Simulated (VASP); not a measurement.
Set up this calculation in VASP 6.6.1, as the native input.

- Task: single point
- Functional: PBE
- Potentials or basis: VASP PAW PBE potentials, release 64 (Cu, O)
- Cutoff: 600 eV
- k mesh: 8 × 8 × 8
- Occupations: gaussian, width 0.02 eV
- Spin: no spin polarisation
- Dipole correction: no
- Further INCAR settings: ALGO = Normal; EDIFF = 1e-06; NBANDS = 37

The structure of Cu2O lies in POSCAR:

```
Cu2O
1.0
    4.2104972273      0.0000000000      0.0000000000
    0.0000000000      4.2104972273      0.0000000000
    0.0000000000      0.0000000000      4.2104972273
Cu O
4 2
Direct
    0.2500000000      0.2500000000      0.2500000000
    0.2500000000      0.7500000000      0.7500000000
    0.7500000000      0.7500000000      0.2500000000
    0.7500000000      0.2500000000      0.7500000000
    0.0000000000      0.0000000000      0.0000000000
    0.5000000000      0.5000000000      0.5000000000
```

One way to write it, as run:

INCAR

```
ALGO = Normal
EDIFF = 1E-6
ENCUT = 600
GGA = PE
GGA_COMPAT = False
ISIF = 2
ISMEAR = 0
LASPH = True
LCHARG = False
LREAL = False
LWAVE = False
NBANDS = 37
NELM = 120
PREC = Accurate
SIGMA = 0.02
```

KPOINTS

```
k-points
0
Gamma
  8 8 8
```

Potentials or basis: VASP PAW PBE potentials, release 64 (Cu, O).

Launch:

```console
$ cat potpaw_PBE.64/Cu/POTCAR potpaw_PBE.64/O/POTCAR > POTCAR
$ mpirun -np 1 vasp_std > vasp.out
```

It gave:

```yaml
Pressure: 9.0 GPa
Band_gap_on_the_k_mesh: 0.62 eV
```

Caveat: the cell stands under pressure; semilocal functionals underestimate gaps, and a narrow one can read as zero.

Run time: 2.7 min on 1 thread of Intel Xeon 8259CL, with other jobs on the host, peak memory 0.25 GiB.
